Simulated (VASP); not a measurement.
## Ga2PN: relaxation of shape and atoms at fixed volume with PBE

Ga2PN:

```
Ga P N
1.0
     3.52845    0.00000    0.00000
    -1.76423    3.05573    0.00000
     0.00000    0.00000    5.86545
Ga P N
2 1 1
Direct
  0.00000 0.00000 0.46649
  0.66667 0.33333 0.03828
  0.00000 0.00000 0.87029
  0.66667 0.33333 0.37294
```

| Property | Result |
| --- | --- |
| Program | VASP 6.6.1 |
| Task | relaxation of shape and atoms at fixed volume |
| Functional | PBE |
| Potentials or basis | VASP PAW PBE potentials, release 64 (Ga_d, P, N) |
| Cutoff | 600 eV |
| k mesh | 12 × 12 × 8 |
| Occupations | fermi-dirac, width 0.15 eV |
| Spin | no spin polarisation |
| Dipole correction | no |
| Further INCAR settings | ALGO = Normal; EDIFF = 1e-07; IBRION = 2; EDIFFG = -0.001; NSW = 80; ISIF = 4 |

```
Energy gained by relaxing : 0.1 meV/atom
Ionic steps               : 7
Pressure after relaxing   : 2.1 GPa
Band gap on the k mesh    : zero (bands 18 and 19 overlap by 0.18 eV)
```

Step by step:
| step | energy change (eV) | largest force (eV/Å) | pressure (GPa) | volume (Å³) |
| --- | --- | --- | --- | --- |
| 1 | 0.0000 | 0.0739 | 2.19 | 63.24 |
| 2 | -0.0003 | 0.0252 | 2.12 | 63.24 |
| 3 | -0.0003 | 0.0249 | 2.11 | 63.24 |
| 4 | -0.0003 | 0.0080 | 2.09 | 63.24 |
| 5 | -0.0003 | 0.0036 | 2.10 | 63.24 |
| 6 | -0.0003 | 0.0010 | 2.10 | 63.24 |
| 7 | -0.0003 | 0.0007 | 2.10 | 63.24 |

Final structure:
```xyz
4
Lattice="3.5267 0.0000 0.0000 -1.7634 3.0542 0.0000 0.0000 0.0000 5.8712" Properties=species:S:1:pos:R:3 pbc="T T T"
Ga   -1.7634    3.0542    2.7396
Ga    1.7634    1.0181    0.2250
P     0.0000    0.0000    5.1053
N     1.7634    1.0181    2.1931
```

Levels at points of the mesh, in eV from the Fermi level:
| k point | band 16 | band 17 | band 18 | band 19 | band 20 | band 21 |
| --- | --- | --- | --- | --- | --- | --- |
| (0.00, 0.00, 0.00) | -1.52 | -1.17 | 0.09 | 0.09 | 3.74 | 4.88 |
| (0.50, 0.00, 0.00) | -3.90 | -3.38 | -1.48 | 1.44 | 2.72 | 3.22 |
| (0.00, 0.00, 0.50) | -2.66 | -0.05 | -0.05 | 0.68 | 3.33 | 4.56 |
| (0.50, 0.00, 0.50) | -3.46 | -2.71 | -1.87 | 1.02 | 2.26 | 3.13 |

It took 14 min on 1 thread of Oxide Virtual Turin-like Processor (shared host), peak memory 0.32 GiB.

Caveat: semilocal functionals underestimate gaps, and a narrow one can read as zero.
